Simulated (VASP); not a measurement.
Runs of VASP 6.6.1 on Mn. The structure is that of space group P6/mmm (No. 191), or close to it. The cells are those of the table. This isn't the form of Mn at room conditions, which is a 58-atom cubic cell.

| cell | gap on the mesh (eV) | pressure (GPa) |
| --- | --- | --- |
| a = 3.976, b = 3.976, c = 2.482 Å, angles 90.0, 90.0, 120.0°, 3 atoms | none | -19.2 |
| a = 3.714, b = 3.714, c = 2.318 Å, angles 90.0, 90.0, 120.0°, 3 atoms | none | 51.3 |
| a = 3.926, b = 3.926, c = 2.451 Å, angles 90.0, 90.0, 120.0°, 3 atoms | none | (b) |
| a = 3.823, b = 3.823, c = 2.386 Å, angles 90.0, 90.0, 120.0°, 3 atoms | none | 13.8 |
| a = 3.769, b = 3.769, c = 2.353 Å, angles 90.0, 90.0, 120.0°, 3 atoms | none | (a) |
| a = 3.875, b = 3.875, c = 2.419 Å, angles 90.0, 90.0, 120.0°, 3 atoms | none | 0.3 |

Alike in all rows: task single point; level r2SCAN; potentials or basis VASP PAW PBE potentials, release 64 (Mn_pv); no spin polarisation; k mesh 11 × 11 × 15; cutoff (eV) 520; smearing fermi-dirac 0.1 eV.

**Question.** Estimate the missing entries.

**Answer.** (a) 30.5; (b) -10.5.

Caveats: the PAW data sets were made with another functional, which shifts forces and pressure a little; the run has no spin polarisation; the cell stands under pressure (at least some runs); the cell stands under tension (at least some runs).

A gap of «none» marks levels without a gap at the run's occupations.

Timing: 6 timed runs behind this (r2SCAN single point; inputs of 3 atoms) took 6.5 to 10 min of wall time each (median 8.6 min), on one MPI rank of Intel Xeon 8259CL. Launch command: `mpirun -np 1 vasp_std > vasp.out`. The hosts were shared, so the times are rough.
